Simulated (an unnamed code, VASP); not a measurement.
**Al2O3 in VASP and in the unnamed code**

```
CELL_PARAMETERS angstrom
2.37908 1.37356 4.32990
-2.37908 1.37356 4.32990
0.00000 -2.74712 4.32990
ATOMIC_POSITIONS crystal
Al 0.35229 0.35229 0.35229
Al 0.14771 0.14771 0.14771
Al 0.64771 0.64771 0.64771
Al 0.85229 0.85229 0.85229
O 0.55621 0.94379 0.25000
O 0.25000 0.55621 0.94379
O 0.94379 0.25000 0.55621
O 0.44379 0.05621 0.75000
O 0.75000 0.44379 0.05621
O 0.05621 0.75000 0.44379
```

Alike in both runs: task single point; functional LDA; k mesh 6 × 6 × 6; occupations gaussian, width 0.1 eV; no spin polarisation.

|  | VASP | unnamed code |
| --- | --- | --- |
| version | VASP 6.6.1 | unnamed code |
| potentials or method | VASP PAW LDA potentials, release 64 (Al, O), cutoff 520 eV | scalar-relativistic, plane waves, PAW |
| valence electrons in the cell | 48 | 48 |

The unnamed code gave:

| Item | Value |
| --- | --- |
| gap on the k mesh at the Fermi level (eV) | 6.18 |
| least direct gap on the mesh (eV) | 6.18 |
| pressure (GPa) | -5.0 |
| traceless stress, the component that is largest in VASP (GPa) | -0.35 |
| rms of the force components (eV/Å) | 0.042 |

Q: Estimate VASP's values.

A: gap on the k mesh at the Fermi level (eV): 6.19; least direct gap on the mesh (eV): 6.19; pressure (GPa): -4.2; traceless stress, the component that is largest in VASP (GPa): -0.45; rms of the force components (eV/Å): 0.045.

LDA's correlation is that of Perdew and Zunger in VASP and of Perdew and Wang (1992) in the unnamed code. Atom by atom the forces differ by 0.003 eV/Å (rms over components).

How long it took:

|  | VASP | unnamed code |
| --- | --- | --- |
| wall time | not given | 1.3 s |
| run on | 1 core | 8 threads |
| processor | Intel Xeon Platinum 8488C (Sapphire Rapids) | Intel Xeon Platinum 8259CL (Skylake/Cascade Lake) |
| launch command | `mpirun -np 1 vasp_std > vasp.out` | `dft run input.yaml --threads 8 --pin off --max-ram 22528MiB --backend cpu --events-out ev --progress --plain --runs-dir out` |

Each time is that of a single run on a host shared with other jobs, which can slow it. A time includes anything else that the run computed. The unnamed code was a development build.
